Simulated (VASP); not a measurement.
## W: single point with PBEsol

W, a slab with vacuum:

```
CELL_PARAMETERS angstrom
4.46080 0.00000 0.00000
2.23040 3.86317 0.00000
0.00000 0.00000 29.65836
ATOMIC_POSITIONS crystal
W 0.00000 0.00000 0.26974
W 0.33333 0.33333 0.30044
W 0.66667 0.66667 0.33114
W 0.00000 0.00000 0.36184
W 0.33333 0.33333 0.39254
W 0.66667 0.66667 0.42325
W 0.00000 0.00000 0.45395
W 0.33333 0.33333 0.48465
W 0.66667 0.66667 0.51535
W 0.00000 0.00000 0.54605
W 0.33333 0.33333 0.57675
W 0.66667 0.66667 0.60746
W 0.00000 0.00000 0.63816
W 0.33333 0.33333 0.66886
W 0.66667 0.66667 0.69956
W 0.00000 0.00000 0.73026
```

| Item | Value |
| --- | --- |
| Program | VASP 6.6.1 |
| Task | single point |
| Functional | PBEsol |
| Potentials or basis | VASP PAW PBE potentials, release 64 (W_sv) |
| Cutoff | 520 eV |
| k mesh | 9 × 9 × 1 |
| Occupations | methfessel-paxton, width 0.1 eV |
| Spin | no spin polarisation |

```
Largest force          : 2.657 eV/Å
Band gap on the k mesh : zero (bands 112 and 113 overlap by 0.22 eV)
```

Forces in eV/Å, atoms in the order of the input:
```
W    0.000  0.000  2.657
W    0.000  0.000  0.058
W    0.000  0.000 -1.398
W    0.000  0.000 -1.113
W    0.000  0.000 -0.386
W    0.000  0.000  0.063
W    0.000  0.000 -0.036
W    0.000  0.000  0.176
W    0.000  0.000 -0.176
W    0.000  0.000  0.036
W    0.000  0.000 -0.063
W    0.000  0.000  0.386
W    0.000  0.000  1.113
W    0.000  0.000  1.398
W    0.000  0.000 -0.058
W    0.000  0.000 -2.657
```

Levels at points of the mesh, in eV from the Fermi level:
| k point | band 110 | band 111 | band 112 | band 113 | band 114 | band 115 |
| --- | --- | --- | --- | --- | --- | --- |
| (0.00, 0.00, 0.00) | -0.99 | -0.77 | -0.23 | -0.15 | 0.58 | 1.60 |

It took 85 min on 1 thread of Intel Xeon 8481C, with other jobs on the host, peak memory 0.89 GiB.

Caveat: the PAW data sets were made with another functional, which shifts forces and pressure a little; spin-orbit coupling is left out, which moves the levels of the heavy elements.
